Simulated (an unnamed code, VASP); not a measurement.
# WS2: VASP beside the unnamed code

```
W S
1.0
     3.08490    0.00000    0.00000
    -1.54245    2.75423    0.00000
     0.00000    0.00000   30.83257
W S
1 2
Direct
  0.33439 0.66878 0.29190
  0.66614 0.33228 0.34301
  0.66614 0.33228 0.24079
```

Change from the starting cell: uniaxial_x strain -3.0%.

Alike in both runs: task single point; functional r2SCAN; k mesh 12 × 12 × 1; no spin polarisation.

|  | VASP | unnamed code |
| --- | --- | --- |
| version | VASP 6.6.1 | unnamed code |
| potentials or method | VASP PAW PBE potentials, release 64 (W_sv, S) | plane waves, PAW |
| plane-wave cutoff (eV) | 520 | 500 |
| occupations | gaussian, width 0.01 eV | fixed |
| valence electrons in the cell | 26 | 26 |

The unnamed code gave:

| Quantity | Value |
| --- | --- |
| gap on the k mesh at the Fermi level (eV) | 2.13 |
| rms of the force components (eV/Å) | 0.000 |

What did VASP give for the same quantities?

gap on the k mesh at the Fermi level (eV): 2.12; rms of the force components (eV/Å): 0.011.

VASP's potentials were made for PBE, not for r2SCAN. Atom by atom the forces differ by 0.012 eV/Å (rms over components).

Spin-orbit coupling is off throughout.

Run times:

|  | VASP | unnamed code |
| --- | --- | --- |
| wall time | not given | 23 s |
| run on | 1 core | 2 threads |
| processor | AMD EPYC 9R45 (Zen 5) | AMD EPYC 7R13 (Zen 3) |
| launch command | `mpirun -np 1 vasp_std > vasp.out` | `dft run input.yaml --threads 2 --pin off --max-ram 20275MiB --backend cpu --events-out ev --progress --plain --runs-dir out` |

Each run was timed once on a shared host, so it is rough. A run may also have computed things that aren't shown. The unnamed code was a development build. These times show the scale of the cost.
